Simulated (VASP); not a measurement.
# CoSi2 in VASP: single point with PBE

Aim: the single point of CoSi2 with PBE.

All numbers are computed with VASP 6.6.1; they aren't measurements. Logs are shortened: lines on timing, memory, paths and dates and some standing lists are left out, and cuts for length are marked.

**1. The cell of the first run**

The cell holds a slab with vacuum, 6 atoms: a = 3.617 Å, b = 3.617 Å, c = 25.414 Å, α = 90.00°, β = 90.00°, γ = 120.00°.

**2. Single point, PBE**

INCAR

```
PREC     = Accurate       # precision mode
ENCUT    = 520            # plane-wave cutoff, eV
EDIFF    = 1E-6           # SCF threshold, eV
ISMEAR   = 1              # smearing method
SIGMA    = 0.1            # smearing width, eV
LREAL    = False          # projectors in reciprocal space
LASPH    = True           # aspherical terms in the spheres
NELM     = 120            # most SCF steps
ALGO     = Normal         # electronic algorithm
ISIF     = 2              # what is computed and relaxed
LWAVE    = False          # write WAVECAR
LCHARG   = False          # write CHGCAR
LDIPOL   = True         
IDIPOL   = 3            
DIPOL    = 0.5 0.5 0.665
GGA      = PE             # functional
NBANDS   = 26             # bands
GGA_COMPAT= False        
NELMDL   = -8
```

KPOINTS

```
regular mesh
0
Gamma
  12 12 1
```

POSCAR

```
CoSi2
1.0
    3.6174699773      0.0000000000      0.0000000000
   -1.8087349886      3.1328208978      0.0000000000
    0.0000000000      0.0000000000     25.4140116155
Si Co
4 2
Direct
    0.6666666667      0.3333333333      0.5725246080
    1.0000000000      0.0000000000      0.6370039650
    0.3333333333      0.6666666667      0.6938527468
    0.6666666667      0.3333333333      0.7589273862
    0.3333333333      0.6666666667      0.6003687013
    1.0000000000      0.0000000000      0.7285712417
```

Potentials or basis: VASP PAW PBE potentials, release 64 (Si, Co).

The run is started by

```bash
> cat potpaw_PBE.64/Si/POTCAR potpaw_PBE.64/Co/POTCAR > POTCAR
> mpirun -np 1 vasp_std > vasp.out
```

OUTCAR:

```text
PREC = Accurate
   ENCUT = 520
   EDIFF = 1E-6
   ISMEAR = 1
   LREAL = False
   LASPH = True
   NELM = 120
   ISIF = 2
   GGA = PE
   NELMDL = -8

 ion  position               nearest neighbor table
   1  0.667  0.333  0.573-   5 2.21   5 2.21   5 2.21   2 2.65   2 2.65   2 2.65
   2  0.000  0.000  0.637-   5 2.29   5 2.29   5 2.29   6 2.33   3 2.54   3 2.54   3 2.54   1 2.65
                             1 2.65   1 2.65
   3  0.333  0.667  0.694-   6 2.27   6 2.27   6 2.27   5 2.38   2 2.54   2 2.54   2 2.54   4 2.66
                             4 2.66   4 2.66
   4  0.667  0.333  0.759-   6 2.23   6 2.23   6 2.23   3 2.66   3 2.66   3 2.66
   5  0.333  0.667  0.600-   1 2.21   1 2.21   1 2.21   2 2.29   2 2.29   2 2.29   3 2.38
   6  0.000  0.000  0.729-   4 2.23   4 2.23   4 2.23   3 2.27   3 2.27   3 2.27   2 2.33

  LATTYP: Found a hexagonal cell.
 ALAT       =     3.6174699773
 C/A-ratio  =     7.0253552275

  Lattice vectors:

 A1 = (   3.6174699773,   0.0000000000,   0.0000000000)
 A2 = (  -1.8087349886,   3.1328208978,   0.0000000000)
 A3 = (   0.0000000000,   0.0000000000,  25.4140116155)

Analysis of symmetry for initial positions (statically):
=====================================================================
 Subroutine PRICEL returns:
 Original cell was already a primitive cell.

 Routine SETGRP: Setting up the symmetry group for a
 hexagonal supercell.

 Subroutine GETGRP returns: Found  6 space group operations
 (whereof  6 operations were pure point group operations)
 out of a pool of 24 trial point group operations.

The static configuration has the point symmetry C_3v.

Analysis of symmetry for dynamics (positions and initial velocities):
=====================================================================
 Subroutine PRICEL returns:
 Original cell was already a primitive cell.

 Routine SETGRP: Setting up the symmetry group for a
 hexagonal supercell.

 Subroutine GETGRP returns: Found  6 space group operations
 (whereof  6 operations were pure point group operations)
 out of a pool of 24 trial point group operations.

The dynamic configuration has the point symmetry C_3v.

 Subroutine INISYM returns: Found  6 space group operations
 (whereof  6 operations are pure point group operations),
 and found     1 'primitive' translations

----------------------------------------------------------------------------------------

                                     Primitive cell

  volume of cell :     288.0141

  direct lattice vectors                    reciprocal lattice vectors
     3.617469977  0.000000000  0.000000000     0.276436296  0.159600570  0.000000000
    -1.808734989  3.132820898  0.000000000     0.000000000  0.319201139  0.000000000
     0.000000000  0.000000000 25.414011616     0.000000000  0.000000000  0.039348373

  length of vectors
     3.617469977  3.617469977 25.414011616     0.319201139  0.319201139  0.039348373

  position of ions in fractional coordinates (direct lattice)
     0.666666667  0.333333333  0.572524608
     0.000000000  0.000000000  0.637003965
     0.333333333  0.666666667  0.693852747
     0.666666667  0.333333333  0.758927386
     0.333333333  0.666666667  0.600368701
     0.000000000  0.000000000  0.728571242

  ion indices of the primitive-cell ions
   primitive index   ion index
                 1           1
                 2           2
                 3           3
                 4           4
                 5           5
                 6           6

----------------------------------------------------------------------------------------

 KPOINTS: regular mesh

Automatic generation of k-mesh.
 Grid dimensions read from file:
 generate k-points for:   12   12    1

 Generating k-lattice:

  Cartesian coordinates                     Fractional coordinates (reciprocal lattice)
     0.023036358  0.013300047  0.000000000     0.083333333  0.000000000  0.000000000
     0.000000000  0.026600095  0.000000000     0.000000000  0.083333333  0.000000000
     0.000000000  0.000000000  0.039348373     0.000000000  0.000000000  1.000000000

  Length of vectors
     0.026600095  0.026600095  0.039348373

  Shift w.r.t. Gamma in fractional coordinates (k-lattice)
     0.000000000  0.000000000  0.000000000

 Subroutine IBZKPT returns following result:
 ===========================================

 Found     19 irreducible k-points:

 Following reciprocal coordinates:
            Coordinates               Weight
  0.000000  0.000000  0.000000      1.000000
  0.083333  0.000000  0.000000      6.000000
  0.166667  0.000000  0.000000      6.000000
  0.250000  0.000000  0.000000      6.000000
  0.333333 -0.000000  0.000000      6.000000
  0.416667  0.000000  0.000000      6.000000
[... 11 lines left out ...]
  0.333333  0.250000  0.000000     12.000000
  0.333333  0.333333  0.000000      2.000000
   k-points           NKPTS =     19   k-points in BZ     NKDIM =     19   number of bands    NBANDS=     26
   number of dos      NEDOS =    301   number of ions     NIONS =      6
   total plane-waves  NPLWV = 150528
   dimension x,y,z NGX =    28 NGY =   28 NGZ =  192
   dimension x,y,z NGXF=    56 NGYF=   56 NGZF=  384
   ions per type =               4   2
   NGX,Y,Z   is equivalent  to a cutoff of  12.87, 12.87, 12.56 a.u.
   NGXF,Y,Z  is equivalent  to a cutoff of  25.74, 25.74, 25.12 a.u.
 SYSTEM =  unknown system
   PREC   = accura    normal or accurate (medium, high low for compatibility)
   ISTART =      0    job   : 0-new  1-cont  2-samecut
   ICHARG =      2    charge: 1-file 2-atom 10-const
   ISPIN  =      1    spin polarized calculation?
   LNONCOLLINEAR =      F non collinear calculations
   LSORBIT =      F    spin-orbit coupling
   LASPH  =      T    aspherical Exc in radial PAW
   ENCUT  =  520.0 eV  38.22 Ry    6.18 a.u.   6.73  6.73 47.25*2*pi/ulx,y,z
   NELM   =    120;   NELMIN=  2; NELMDL= -8     # of ELM steps
   EDIFF  = 0.1E-05   stopping-criterion for ELM
   LREAL  =      F    real-space projection
   EDIFFG = 0.1E-04   stopping-criterion for IOM
   NSW    =      0    number of steps for IOM
   IBRION =     -1    ionic relax: 0-MD 1-quasi-New 2-CG
   NFREE  =      0    steps in history (QN), initial steepest desc. (CG)
   ISIF   =      2    stress and relaxation
   ISYM   =      2    0-nonsym 1-usesym 2-fastsym
   POTIM  = 0.5000    time-step for ionic-motion
   TEBEG  =    0.0;   TEEND  =   0.0 temperature during run
   PSTRESS=    0.0 pullay stress
   NELECT =      34.0000    total number of electrons
   NUPDOWN=      -1.0000    fix difference up-down
   EMIN   =  10.00;   EMAX   =-10.00  energy-range for DOS
   EFERMI =   0.00;   METHOD = LEGACY
   ISMEAR =     1;   SIGMA  =   0.10  broadening in eV -4-tet -1-fermi 0-gaus
   EFERMI_NEDOS =   21; number of points for ismear=-14 and -15
   IALGO  =     38    algorithm
   IMIX   =      4    mixing-type and parameters
     AMIX     =   0.40;   BMIX     =  1.00
     AMIX_MAG =   1.60;   BMIX_MAG =  1.00
  volume/ion in A,a.u.               =      48.00       323.94
  Fermi-wavevector in a.u.,A,eV,Ry     =   0.803088  1.517617  8.775086  0.644951
  Thomas-Fermi vector in A             =   1.910889
   LORBIT       =      0    0 simple, 1 ext, 2 COOP (PROOUT), +10 PAW based schemes
   GGA     = PE    functional components
   LHFCALC =     F    Hartree Fock is set to
   AEXX    =    0.0000 exact exchange contribution
   IVDW    =     0    specifies the selected vdW correction
   LEPSILON=     F    determine dielectric tensor
   LRPA    =     F    only Hartree local field effects (RPA)
 non-spin polarized calculation
 Methfessel and Paxton  Order N= 1 SIGMA  =   0.10
  energy-cutoff  :      520.00
  volume of cell :      288.01
 maximum number of plane-waves:      7811
 NGX is ok and might be reduce to    28
   NGX = 13   NGY = 13   NGZ = 95

 number of electron      34.0000003 magnetization

 dipolmoment           0.000000      0.000000     -0.012970 electrons x Angstroem

 Free energy of the ion-electron system (eV)
  ---------------------------------------------------
  ext. energy  EPLUGINS =         0.00000000
  ---------------------------------------------------
  free energy    TOTEN  =       -36.22947976 eV

  energy without entropy =      -36.22466098  energy(sigma->0) =      -36.22787350

 E-fermi :  -0.9784     XC(G=0):  -3.7973

 val. band max:       -0.9895867443   @ k =   0.3333   0.3333   0.0000
 cond. band min:      -0.9778607215   @ k =   0.1667   0.0000   0.0000
 fundamental gap:      0.0117260228
 Fermi energy:        -0.9783589076

 k-point     1 :       0.0000    0.0000    0.0000
  band No.  band energies     occupation
      1     -13.8519      2.00000
      2     -11.6821      2.00000
      3      -8.6486      2.00000
      4      -4.8472      2.00000
      5      -4.7603      2.00000
      6      -4.7603      2.00000
[... 18 lines left out ...]
     25       3.8230      0.00000
     26       3.8237      0.00000

 k-point     2 :       0.0833    0.0000    0.0000
  band No.  band energies     occupation
      1     -13.7503      2.00000
      2     -11.5789      2.00000
      3      -8.5808      2.00000
      4      -5.2272      2.00000
      5      -4.7473      2.00000
      6      -4.6533      2.00000
[... 18 lines left out ...]
     25       4.1884      0.00000
     26       4.2145      0.00000

 k-point     3 :       0.1667    0.0000    0.0000
  band No.  band energies     occupation
      1     -13.4473      2.00000
      2     -11.2728      2.00000
      3      -8.3907      2.00000
      4      -5.8310      2.00000
      5      -5.0006      2.00000
      6      -4.7050      2.00000
[... 18 lines left out ...]
     25       4.2460      0.00000
     26       4.6088      0.00000

 k-point     4 :       0.2500    0.0000    0.0000
  band No.  band energies     occupation
      1     -12.9492      2.00000
      2     -10.7757      2.00000
      3      -8.1456      2.00000
      4      -6.6483      2.00000
      5      -5.5061      2.00000
      6      -4.6471      2.00000
[... 18 lines left out ...]
     25       4.5392      0.00000
     26       4.6963      0.00000

 k-point     5 :       0.3333   -0.0000    0.0000
  band No.  band energies     occupation
      1     -12.2687      2.00000
      2     -10.1162      2.00000
      3      -8.2558      2.00000
      4      -7.2975      2.00000
      5      -6.0895      2.00000
      6      -4.7202      2.00000
[... 18 lines left out ...]
     25       4.7917      0.00000
     26       4.9952      0.00000

 k-point     6 :       0.4167    0.0000    0.0000
  band No.  band energies     occupation
      1     -11.4348      2.00000
      2      -9.4906      2.00000
      3      -9.0296      2.00000
      4      -7.5135      2.00000
      5      -6.4814      2.00000
      6      -5.0850      2.00000
[... 282 lines left out ...]
 k-point    16 :       0.4167    0.1667    0.0000
  band No.  band energies     occupation
      1     -10.4390      2.00000
      2      -9.8510      2.00000
      3      -8.4792      2.00000
      4      -8.0192      2.00000
      5      -6.5400      2.00000
      6      -5.4485      2.00000
[... 18 lines left out ...]
     25       4.7202      0.00000
     26       6.0710      0.00000

 k-point    17 :       0.2500    0.2500    0.0000
  band No.  band energies     occupation
      1     -11.2407      2.00000
      2      -9.2444      2.00000
      3      -8.2292      2.00000
      4      -8.2122      2.00000
      5      -5.9875      2.00000
      6      -5.9281      2.00000
[... 18 lines left out ...]
     25       5.3388      0.00000
     26       5.4426      0.00000

 k-point    18 :       0.3333    0.2500    0.0000
  band No.  band energies     occupation
      1     -10.3917      2.00000
      2      -9.3467      2.00000
      3      -8.5031      2.00000
      4      -8.2961      2.00000
      5      -6.3665      2.00000
      6      -5.7049      2.00000
[... 18 lines left out ...]
     25       5.1842      0.00000
     26       6.0612      0.00000

 k-point    19 :       0.3333    0.3333    0.0000
  band No.  band energies     occupation
      1      -9.6521      2.00000
      2      -9.6511      2.00000
      3      -8.8852      2.00000
      4      -8.1657      2.00000
      5      -6.0814      2.00000
      6      -6.0599      2.00000
[... 18 lines left out ...]
     25       5.3987      0.00000
     26       6.6663      0.00000

------------------------ aborting loop because EDIFF is reached ----------------------------------------

 vacuum level on the upper side and lower side of the slab       (xc-potential included)        -0.253        -0.048

  FORCE on cell =-STRESS in cart. coord.  units (eV):
  Direction    XX          YY          ZZ          XY          YZ          ZX
  --------------------------------------------------------------------------------------
  -------------------------------------------------------------------------------------
  Total        5.7133922      5.7133922      0.5504940      0.0000000      0.0000000      0.0000000
  in kB       31.7827077     31.7827077      3.0623118      0.0000000      0.0000000      0.0000000
  external PRESSURE =      22.2092424 kB  Pullay stress =       0.0000000 kB

 VOLUME and BASIS-vectors are now :
 -----------------------------------------------------------------------------
  energy-cutoff  :      520.00
  volume of cell :      288.01
      direct lattice vectors                 reciprocal lattice vectors
     3.617469977  0.000000000  0.000000000     0.276436296  0.159600570  0.000000000
    -1.808734989  3.132820898  0.000000000     0.000000000  0.319201139  0.000000000
     0.000000000  0.000000000 25.414011616     0.000000000  0.000000000  0.039348373

 POSITION                                       TOTAL-FORCE (eV/Angst)
 -----------------------------------------------------------------------------------
      1.80873      1.04427     14.55015        -0.000000      0.000000     -0.493297
      0.00000      0.00000     16.18883        -0.000000      0.000000     -0.270579
     -0.00000      2.08855     17.63358        -0.000000     -0.000000     -0.028226
      1.80873      1.04427     19.28739         0.000000     -0.000000      0.023054
     -0.00000      2.08855     15.25778         0.000000     -0.000000      0.634613
      0.00000      0.00000     18.51592         0.000000      0.000000      0.134435
 -----------------------------------------------------------------------------------
    total drift:                                0.000000     -0.000001     -0.000860

  FREE ENERGIE OF THE ION-ELECTRON SYSTEM (eV)
  ---------------------------------------------------
  free  energy   TOTEN  =       -36.2294797604 eV

  energy  without entropy=      -36.2246609816  energy(sigma->0) =      -36.22787350

 vacuum level on the upper side and lower side of the slab         3.673         3.881
```

Wall time 7.2 min (1 thread of Intel Xeon 8481C, shared host); peak memory 0.42 GiB.

Results:

* Free energy: -36.2295 eV
* Largest force: 0.635 eV/Å
* Band gap on the k mesh: zero (bands 17 and 18 overlap by 2.51 eV)

Forces on the atoms (eV/Å):
```
Si   0.000  0.000 -0.493
Si   0.000  0.000 -0.271
Si   0.000  0.000 -0.028
Si   0.000  0.000  0.023
Co   0.000  0.000  0.635
Co   0.000  0.000  0.134
```
